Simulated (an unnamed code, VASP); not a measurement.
**BaHf3H2: VASP beside the unnamed code**

```xyz
6
Lattice="4.7935 0.0000 0.0000 0.0000 4.7935 0.0000 0.0000 0.0000 7.6714" Properties=species:S:1:pos:R:3 pbc="T T T"
Ba    2.3967    2.3967    0.0000
Hf    0.0000    0.0000    0.0000
Hf    2.3967    2.3967    3.8357
Hf    0.0000    0.0000    3.8357
H     2.3967    0.0000    3.8357
H     0.0000    2.3967    3.8357
```

Alike in both runs: task relaxation of cell and atoms; functional PBE; k mesh 4 × 4 × 2; occupations gaussian, width 0.1 eV; no spin polarisation.

```csv
,VASP,unnamed code
version,VASP 6.6.1,unnamed code
potentials or method,"VASP PAW PBE potentials, release 64 (Ba_sv, Hf_pv, H), cutoff 600 eV","scalar-relativistic, plane waves, PAW"
valence electrons in the cell,42,90
```

```csv
,VASP,unnamed code,unnamed code less VASP
"gap on the k mesh at the Fermi level, each at its own relaxed structure (eV)",none,none,-
relaxed volume (Å³/atom),19.81,19.79,-0.019
relaxed length of the cell vector where the two differ most in proportion (Å),6.324,6.332,+0.0082
```

A gap of «none» marks a metal or a gap that the smearing closes. VASP's potentials hold 42 valence electrons a cell and the unnamed code's 90, so a difference there can come from the potentials and not from the codes.

The k mesh is coarse, so the values compare programs but aren't converged. Neither program's run includes spin-orbit coupling. Noted on VASP's run: the volume moved by over 15 %.

Cost of the runs:

|  | VASP | unnamed code |
| --- | --- | --- |
| wall time | not given | 69 s |
| run on | 1 core | 1 thread |
| processor | Intel Xeon 6975P-C (Granite Rapids) | Intel Xeon Platinum 8259CL (Skylake/Cascade Lake) |
| launch command | `mpirun -np 1 vasp_std > vasp.out` | `dft run input.yaml --threads 1 --pin off --max-ram 2560MiB --backend cpu --events-out ev --progress --plain --runs-dir out` |

Each time is that of a single run on a host shared with other jobs, which can slow it. The unnamed code's time covers its whole relaxation, of 7 steps. The unnamed code was a development build. These times show the scale of the cost.
